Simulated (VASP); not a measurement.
Crystal: TiP.

```
CELL_PARAMETERS angstrom
0.00000 2.69678 2.69678
2.69678 0.00000 2.69678
2.69678 2.69678 0.00000
ATOMIC_POSITIONS crystal
Ti 0.00000 0.00000 0.00000
P 0.25000 0.25000 0.25000
```

Base run:

| Item | Value |
| --- | --- |
| Program | VASP 6.6.1 |
| Functional | LDA |
| Potentials or basis | VASP PAW LDA potentials, release 64 (Ti_sv, P) |
| Cutoff | 500 eV |
| k mesh | 6 × 6 × 6 |
| Occupations | fermi-dirac, width 0.0326 eV |
| Spin | collinear spin, zero start |
| Starting moments | [0.0, 0.0] μB |

Its results: pressure 2.9 GPa; net moment 0.00 μB per cell.

Q: The run is repeated on the same cell with these changes: functional from LDA to r2SCAN; potentials or basis from VASP PAW LDA potentials, release 64 (Ti_sv, P) to VASP PAW PBE potentials, release 64 (Ti_sv, P); cutoff from 500 eV to 550 eV. What comes out?

A: Pressure 8.7 GPa; net moment 0.00 μB per cell.

Caveats: no moment was typed at the start, so none could form; the cell stands under pressure (at least some runs); the PAW data sets were made with another functional, which shifts forces and pressure a little (at least some runs).

Wall time of the runs with 2 atoms in the input: LDA single point, 30 s on one MPI rank of Intel Xeon (Emerald Rapids); r2SCAN single point, 1.9 min on one MPI rank of Intel Xeon 8481C. Launch command: `mpirun -np 1 vasp_std > vasp.out`. Each time covers all that its run computed. The hosts were shared with other jobs, which can slow a run.
